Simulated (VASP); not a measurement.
Write the native input for VASP 6.6.1 that does the following.

```yaml
Task: single point
Functional: PBE
Potentials_or_basis: VASP PAW PBE potentials, release 64 (Cu, Mo_sv)
Cutoff: 520 eV
k_mesh: 12 × 12 × 4
Occupations: gaussian, width 0.2 eV
Spin: no spin polarisation
Dipole_correction: no
Further_INCAR_settings: ALGO = Fast; EDIFF = 1e-07; NBANDS = 33
```

The structure of CuMo lies in POSCAR:

```
CuMo
1.0
    2.6753390974     -0.0052781222     -0.0011039752
   -1.3422147708      2.3249319635      0.0006451159
   -0.0036738925      0.0006350864      9.1331739055
Cu Mo
2 2
Direct
    0.6679509207      0.3346347815      0.2500029397
    0.6679338472      0.3334610250      0.7499987141
   -0.0013770630     -0.0006370820      0.5000173142
    0.9988256284     -0.0007920577      0.9999810319
```

These files were run (other wordings do the same):

INCAR

```
PREC = Accurate
ENCUT = 520
EDIFF = 1E-7
ISMEAR = 0
SIGMA = 0.2
LREAL = F
LASPH = T
NELM = 80
ALGO = Fast
ISIF = 2
LWAVE = F
LCHARG = F
GGA = PE
NBANDS = 33
```

KPOINTS

```
regular mesh
0
Gamma
  12 12 4
```

Potentials or basis: VASP PAW PBE potentials, release 64 (Cu, Mo_sv).

The run is started by

```console
$ cat potpaw_PBE.64/Cu/POTCAR potpaw_PBE.64/Mo_sv/POTCAR > POTCAR
$ mpirun -np 1 vasp_std > vasp.out
```

Results of the run:

| Quantity | Value |
| --- | --- |
| Pressure | 0.6 GPa |
| Largest force | 0.003 eV/Å |
| Band gap on the k mesh | zero (bands 25 and 26 overlap by 2.56 eV) |

It took 24 min on 1 thread of AMD EPYC 7R13 (shared host), peak memory 0.53 GiB.
